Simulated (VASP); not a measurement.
# HfB (Fm-3m) in VASP: notebook

Runs on HfB. Level: PBE. Tasks: single point.

Everything below comes from runs of VASP 6.6.1. Logs are shortened: lines on timing, memory, paths and dates and some standing lists are left out, and cuts for length are marked.

## Step 1: The cell of the first run

It takes space group Fm-3m (No. 225, cubic). The conventional cell has a = 4.666 Å, b = 4.666 Å, c = 4.666 Å, α = 90.00°, β = 90.00°, γ = 90.00°. Within 3.1 Å of Hf (site symmetry m-3m) lie 6 B at 2.33 Å. B (site symmetry m-3m) has 6 Hf at 2.33 Å within 3.1 Å.

## Step 2: Single point, PBE

INCAR

```
ALGO     = Normal         # electronic algorithm
EDIFF    = 1E-6           # SCF threshold, eV
ENCUT    = 500            # plane-wave cutoff, eV
GGA      = PE             # functional
GGA_COMPAT= False        
ISIF     = 2              # what is computed and relaxed
ISMEAR   = -1             # smearing method
LASPH    = True           # aspherical terms in the spheres
LCHARG   = True           # write CHGCAR
LELF     = True           # ELF
LREAL    = False          # projectors in reciprocal space
LVHAR    = True         
LWAVE    = False          # write WAVECAR
NBANDS   = 14             # bands
NELM     = 120            # most SCF steps
PREC     = Accurate       # precision mode
SIGMA    = 0.02           # smearing width, eV
```

KPOINTS

```
k-points
0
Gamma
  15 15 15
```

POSCAR

```
HfB
1.0
    0.0000000000      2.3328727747      2.3328727747
    2.3328727747      0.0000000000      2.3328727747
    2.3328727747      2.3328727747      0.0000000000
Hf B
1 1
Direct
    0.5000000000      0.5000000000      0.5000000000
    0.0000000000      0.0000000000      0.0000000000
```

Potentials or basis: VASP PAW PBE potentials, release 64 (Hf_pv, B).

Started as:

```
$ cat potpaw_PBE.64/Hf_pv/POTCAR potpaw_PBE.64/B/POTCAR > POTCAR
$ mpirun -np 1 vasp_std > vasp.out
```

OUTCAR:

```text
EDIFF = 1E-6
   ENCUT = 500
   GGA = PE
   ISIF = 2
   ISMEAR = -1
   LASPH = True
   LREAL = False
   NELM = 120
   PREC = Accurate

 ion  position               nearest neighbor table
   1  0.500  0.500  0.500-   2 2.33   2 2.33   2 2.33   2 2.33   2 2.33   2 2.33
   2  0.000  0.000  0.000-   1 2.33   1 2.33   1 2.33   1 2.33   1 2.33   1 2.33

  LATTYP: Found a face centered cubic cell.
 ALAT       =     4.6657455494

  Lattice vectors:

 A1 = (   0.0000000000,   2.3328727747,   2.3328727747)
 A2 = (   2.3328727747,   0.0000000000,   2.3328727747)
 A3 = (   2.3328727747,   2.3328727747,   0.0000000000)

Analysis of symmetry for initial positions (statically):
=====================================================================
 Subroutine PRICEL returns:
 Original cell was already a primitive cell.

 Routine SETGRP: Setting up the symmetry group for a
 face centered cubic supercell.

 Subroutine GETGRP returns: Found 48 space group operations
 (whereof 48 operations were pure point group operations)
 out of a pool of 48 trial point group operations.

The static configuration has the point symmetry O_h .

Analysis of symmetry for dynamics (positions and initial velocities):
=====================================================================
 Subroutine PRICEL returns:
 Original cell was already a primitive cell.

 Routine SETGRP: Setting up the symmetry group for a
 face centered cubic supercell.

 Subroutine GETGRP returns: Found 48 space group operations
 (whereof 48 operations were pure point group operations)
 out of a pool of 48 trial point group operations.

The dynamic configuration has the point symmetry O_h .

 Subroutine INISYM returns: Found 48 space group operations
 (whereof 48 operations are pure point group operations),
 and found     1 'primitive' translations

----------------------------------------------------------------------------------------

                                     Primitive cell

  volume of cell :      25.3924

  direct lattice vectors                    reciprocal lattice vectors
     0.000000000  2.332872775  2.332872775    -0.214328019  0.214328019  0.214328019
     2.332872775  0.000000000  2.332872775     0.214328019 -0.214328019  0.214328019
     2.332872775  2.332872775  0.000000000     0.214328019  0.214328019 -0.214328019

  length of vectors
     3.299180317  3.299180317  3.299180317     0.371227018  0.371227018  0.371227018

  position of ions in fractional coordinates (direct lattice)
     0.500000000  0.500000000  0.500000000
     0.000000000  0.000000000  0.000000000

  ion indices of the primitive-cell ions
   primitive index   ion index
                 1           1
                 2           2

----------------------------------------------------------------------------------------

 KPOINTS: k-points

Automatic generation of k-mesh.
 Grid dimensions read from file:
 generate k-points for:   15   15   15

 Generating k-lattice:

  Cartesian coordinates                     Fractional coordinates (reciprocal lattice)
    -0.014288535  0.014288535  0.014288535     0.066666667  0.000000000  0.000000000
     0.014288535 -0.014288535  0.014288535     0.000000000  0.066666667  0.000000000
     0.014288535  0.014288535 -0.014288535     0.000000000  0.000000000  0.066666667

  Length of vectors
     0.024748468  0.024748468  0.024748468

  Shift w.r.t. Gamma in fractional coordinates (k-lattice)
     0.000000000  0.000000000  0.000000000

 Subroutine IBZKPT returns following result:
 ===========================================

 Found    120 irreducible k-points:

 Following reciprocal coordinates:
            Coordinates               Weight
  0.000000  0.000000  0.000000      1.000000
  0.066667  0.000000  0.000000      8.000000
  0.133333  0.000000  0.000000      8.000000
  0.200000  0.000000  0.000000      8.000000
  0.266667  0.000000  0.000000      8.000000
  0.333333  0.000000  0.000000      8.000000
[... 16 lines left out ...]
  0.133333  0.133333  0.000000      6.000000
  0.200000  0.133333  0.000000     24.000000
 [... further k-points ...]
   k-points           NKPTS =    120   k-points in BZ     NKDIM =    120   number of bands    NBANDS=     14
   number of dos      NEDOS =    301   number of ions     NIONS =      2
   total plane-waves  NPLWV =  13824
   dimension x,y,z NGX =    24 NGY =   24 NGZ =   24
   dimension x,y,z NGXF=    48 NGYF=   48 NGZF=   48
   ions per type =               1   1
   NGX,Y,Z   is equivalent  to a cutoff of  12.09, 12.09, 12.09 a.u.
   NGXF,Y,Z  is equivalent  to a cutoff of  24.19, 24.19, 24.19 a.u.
 SYSTEM =  unknown system
   PREC   = accura    normal or accurate (medium, high low for compatibility)
   ISTART =      0    job   : 0-new  1-cont  2-samecut
   ICHARG =      2    charge: 1-file 2-atom 10-const
   ISPIN  =      1    spin polarized calculation?
   LNONCOLLINEAR =      F non collinear calculations
   LSORBIT =      F    spin-orbit coupling
   LASPH  =      T    aspherical Exc in radial PAW
   ENCUT  =  500.0 eV  36.75 Ry    6.06 a.u.   6.02  6.02  6.02*2*pi/ulx,y,z
   NELM   =    120;   NELMIN=  2; NELMDL= -5     # of ELM steps
   EDIFF  = 0.1E-05   stopping-criterion for ELM
   LREAL  =      F    real-space projection
   EDIFFG = 0.1E-04   stopping-criterion for IOM
   NSW    =      0    number of steps for IOM
   IBRION =     -1    ionic relax: 0-MD 1-quasi-New 2-CG
   NFREE  =      0    steps in history (QN), initial steepest desc. (CG)
   ISIF   =      2    stress and relaxation
   ISYM   =      2    0-nonsym 1-usesym 2-fastsym
   POTIM  = 0.5000    time-step for ionic-motion
   TEBEG  =    0.0;   TEEND  =   0.0 temperature during run
   PSTRESS=    0.0 pullay stress
   NELECT =      13.0000    total number of electrons
   NUPDOWN=      -1.0000    fix difference up-down
   EMIN   =  10.00;   EMAX   =-10.00  energy-range for DOS
   EFERMI =   0.00;   METHOD = LEGACY
   ISMEAR =    -1;   SIGMA  =   0.02  broadening in eV -4-tet -1-fermi 0-gaus
   EFERMI_NEDOS =   21; number of points for ismear=-14 and -15
   IALGO  =     38    algorithm
   IMIX   =      4    mixing-type and parameters
     AMIX     =   0.40;   BMIX     =  1.00
     AMIX_MAG =   1.60;   BMIX_MAG =  1.00
  volume/ion in A,a.u.               =      12.70        85.68
  Fermi-wavevector in a.u.,A,eV,Ry     =   1.309649  2.474878 23.336445  1.715180
  Thomas-Fermi vector in A             =   2.440233
   LORBIT       =      0    0 simple, 1 ext, 2 COOP (PROOUT), +10 PAW based schemes
   GGA     = PE    functional components
   LHFCALC =     F    Hartree Fock is set to
   AEXX    =    0.0000 exact exchange contribution
   IVDW    =     0    specifies the selected vdW correction
   LEPSILON=     F    determine dielectric tensor
   LRPA    =     F    only Hartree local field effects (RPA)
 non-spin polarized calculation
  energy-cutoff  :      500.00
  volume of cell :       25.39
 maximum number of plane-waves:       656
   NGX = 13   NGY = 13   NGZ = 13

 number of electron      12.9999999 magnetization

 Free energy of the ion-electron system (eV)
  ---------------------------------------------------
  ext. energy  EPLUGINS =         0.00000000
  ---------------------------------------------------
  free energy    TOTEN  =       -17.27559609 eV

  energy without entropy =      -17.27447270  energy(sigma->0) =      -17.27503439

 E-fermi :   4.9544     XC(G=0): -12.1621

 val. band max:        4.9406784510   @ k =  -0.1333   0.2000   0.0667
 cond. band min:       4.9696972945   @ k =   0.4000   0.2667   0.1333
 fundamental gap:      0.0290188435
 Fermi energy:         4.9543704240

 k-point     1 :       0.0000    0.0000    0.0000
  band No.  band energies     occupation
      1     -23.5185      2.00000
      2     -23.5185      2.00000
      3     -23.5185      2.00000
      4      -4.5404      2.00000
      5       7.1082      0.00000
      6       7.1082      0.00000
      7       7.1082      0.00000
      8       8.8114      0.00000
      9       8.8114      0.00000
     10       8.8114      0.00000
     11       9.0515      0.00000
     12       9.0515      0.00000
     13      16.4977      0.00000
     14      17.5003      0.00000

 k-point     2 :       0.0667    0.0000    0.0000
  band No.  band energies     occupation
      1     -23.5487      2.00000
      2     -23.5216      2.00000
      3     -23.5216      2.00000
      4      -4.4158      2.00000
      5       6.6483      0.00000
      6       7.0150      0.00000
      7       7.0150      0.00000
      8       7.9439      0.00000
      9       7.9439      0.00000
     10       9.0617      0.00000
     11      10.2630      0.00000
     12      10.2630      0.00000
     13      16.8194      0.00000
     14      17.6519      0.00000

 k-point     3 :       0.1333    0.0000    0.0000
  band No.  band energies     occupation
      1     -23.6332      2.00000
      2     -23.5304      2.00000
      3     -23.5304      2.00000
      4      -4.0531      2.00000
      5       5.7254      0.00000
      6       6.3277      0.00000
      7       6.3277      0.00000
      8       7.9002      0.00000
      9       7.9002      0.00000
     10       9.4290      0.00000
     11      11.7345      0.00000
     12      11.7345      0.00000
     13      17.7049      0.00000
     14      18.0336      0.00000
[... 324 lines left out ...]
 k-point    23 :       0.1333    0.1333    0.0000
  band No.  band energies     occupation
      1     -23.6249      2.00000
      2     -23.5575      2.00000
      3     -23.5575      2.00000
      4      -3.9018      2.00000
      5       5.2790      0.00000
      6       6.3426      0.00000
      7       6.5849      0.00000
      8       6.5849      0.00000
      9       9.3214      0.00000
     10      10.2049      0.00000
     11      10.2049      0.00000
     12      12.8369      0.00000
     13      18.0752      0.00000
     14      18.3788      0.00000

 k-point    24 :       0.2000    0.1333    0.0000
  band No.  band energies     occupation
      1     -23.7042      2.00000
      2     -23.5767      2.00000
      3     -23.5695      2.00000
      4      -3.4961      2.00000
      5       4.4872      2.00000
      6       5.6307      0.00000
      7       6.2830      0.00000
      8       6.8962      0.00000
      9       9.3413      0.00000
     10      10.6524      0.00000
     11      11.2415      0.00000
     12      13.8737      0.00000
     13      18.8359      0.00000
     14      19.0091      0.00000

 [... further k-points ...]

------------------------ aborting loop because EDIFF is reached ----------------------------------------

  FORCE on cell =-STRESS in cart. coord.  units (eV):
  Direction    XX          YY          ZZ          XY          YZ          ZX
  --------------------------------------------------------------------------------------
  -------------------------------------------------------------------------------------
  Total        3.6005382      3.6005382      3.6005382      0.0000000      0.0000000      0.0000000
  in kB      227.1824873    227.1824873    227.1824873      0.0000000      0.0000000      0.0000000
  external PRESSURE =     227.1824873 kB  Pullay stress =       0.0000000 kB

 VOLUME and BASIS-vectors are now :
 -----------------------------------------------------------------------------
  energy-cutoff  :      500.00
  volume of cell :       25.39
      direct lattice vectors                 reciprocal lattice vectors
     0.000000000  2.332872775  2.332872775    -0.214328019  0.214328019  0.214328019
     2.332872775  0.000000000  2.332872775     0.214328019 -0.214328019  0.214328019
     2.332872775  2.332872775  0.000000000     0.214328019  0.214328019 -0.214328019

 POSITION                                       TOTAL-FORCE (eV/Angst)
 -----------------------------------------------------------------------------------
      2.33287      2.33287      2.33287        -0.000000     -0.000000      0.000000
      0.00000      0.00000      0.00000         0.000000      0.000000     -0.000000
 -----------------------------------------------------------------------------------
    total drift:                               -0.000000     -0.000000      0.000000

  FREE ENERGIE OF THE ION-ELECTRON SYSTEM (eV)
  ---------------------------------------------------
  free  energy   TOTEN  =       -17.2755960861 eV

  energy  without entropy=      -17.2744726984  energy(sigma->0) =      -17.27503439
```

Run time: 25 s. Hardware: 1 thread of Intel Xeon 8481C, shared host; peak memory 0.17 GiB.

Results:

```yaml
Free_energy: -17.2756 eV
Pressure: 22.7 GPa
Band_gap_on_the_k_mesh: zero (an odd number of electrons rules out a gap without spin polarisation)
```

Caveat: the cell stands under pressure; spin-orbit coupling is left out, which moves the levels of the heavy elements; an odd number of electrons without spin polarisation forces a metal; a magnetic or distorted state may lie lower.

## Step 3: Single point, PBE

This run uses another cell than the first one, of 11.59 Å³/atom.

INCAR

```
PREC = Accurate ; ENCUT = 500
EDIFF = 1E-6 ; ISMEAR = -1
SIGMA = 0.02 ; LREAL = F
LASPH = T ; NELM = 120
ALGO = Normal ; ISIF = 2
LWAVE = F ; LCHARG = F
GGA = PE ; NBANDS = 14
GGA_COMPAT = F
```

KPOINTS

```
regular mesh
0
Gamma
  15 15 15
```

POSCAR

```
HfB
1.0
    0.0000000000      2.2628439111      2.2628439111
    2.2628439111      0.0000000000      2.2628439111
    2.2628439111      2.2628439111      0.0000000000
Hf B
1 1
Direct
    0.5000000000      0.5000000000      0.5000000000
    0.0000000000      0.0000000000      0.0000000000
```

Potentials or basis: VASP PAW PBE potentials, release 64 (Hf_pv, B).

Started as:

```
$ cat potpaw_PBE.64/Hf_pv/POTCAR potpaw_PBE.64/B/POTCAR > POTCAR
$ mpirun -np 1 vasp_std > vasp.out
```

OUTCAR:

```text
PREC = Accurate
   ENCUT = 500
   EDIFF = 1E-6
   ISMEAR = -1
   LREAL = F
   LASPH = T
   NELM = 120
   ISIF = 2
   GGA = PE

 ion  position               nearest neighbor table
   1  0.500  0.500  0.500-   2 2.26   2 2.26   2 2.26   2 2.26   2 2.26   2 2.26
   2  0.000  0.000  0.000-   1 2.26   1 2.26   1 2.26   1 2.26   1 2.26   1 2.26

  LATTYP: Found a face centered cubic cell.
 ALAT       =     4.5256878222

  Lattice vectors:

 A1 = (   0.0000000000,   2.2628439111,   2.2628439111)
[... 592 lines left out ...]

------------------------ aborting loop because EDIFF is reached ----------------------------------------

  FORCE on cell =-STRESS in cart. coord.  units (eV):
  Direction    XX          YY          ZZ          XY          YZ          ZX
  --------------------------------------------------------------------------------------
  -------------------------------------------------------------------------------------
  Total        7.2815685      7.2815685      7.2815685      0.0000000     -0.0000000     -0.0000000
  in kB      503.4330617    503.4330617    503.4330617      0.0000000     -0.0000000     -0.0000000
  external PRESSURE =     503.4330617 kB  Pullay stress =       0.0000000 kB

 VOLUME and BASIS-vectors are now :
 -----------------------------------------------------------------------------
  energy-cutoff  :      500.00
  volume of cell :       23.17
      direct lattice vectors                 reciprocal lattice vectors
     0.000000000  2.262843911  2.262843911    -0.220960888  0.220960888  0.220960888
     2.262843911  0.000000000  2.262843911     0.220960888 -0.220960888  0.220960888
     2.262843911  2.262843911  0.000000000     0.220960888  0.220960888 -0.220960888

 POSITION                                       TOTAL-FORCE (eV/Angst)
 -----------------------------------------------------------------------------------
      2.26284      2.26284      2.26284         0.000000      0.000000     -0.000000
      0.00000      0.00000      0.00000        -0.000000     -0.000000      0.000000
 -----------------------------------------------------------------------------------
    total drift:                                0.000000     -0.000000      0.000000

  FREE ENERGIE OF THE ION-ELECTRON SYSTEM (eV)
  ---------------------------------------------------
  free  energy   TOTEN  =       -16.7815823787 eV

  energy  without entropy=      -16.7803893461  energy(sigma->0) =      -16.78098586
```

Wall time 18 s (1 thread of Intel Xeon 8481C, shared host); peak memory 0.17 GiB.

Results:

| Quantity | Value |
| --- | --- |
| Free energy | -16.7816 eV |
| Pressure | 50.3 GPa |
| Band gap on the k mesh | zero (an odd number of electrons rules out a gap without spin polarisation) |

Levels at points of the mesh, in eV from the Fermi level:
| k point | band 3 | band 4 | band 5 | band 6 | band 7 | band 8 | band 9 | band 10 | band 11 | band 12 |
| --- | --- | --- | --- | --- | --- | --- | --- | --- | --- | --- |
| (0.00, 0.00, 0.00) | -27.97 | -9.76 | 2.26 | 2.26 | 2.26 | 4.15 | 4.15 | 4.15 | 4.47 | 4.47 |

Caveat: the cell stands under pressure; spin-orbit coupling is left out, which moves the levels of the heavy elements; an odd number of electrons without spin polarisation forces a metal; a magnetic or distorted state may lie lower.

The gap in the log of VASP goes by the Fermi energy; the results here count the filled bands.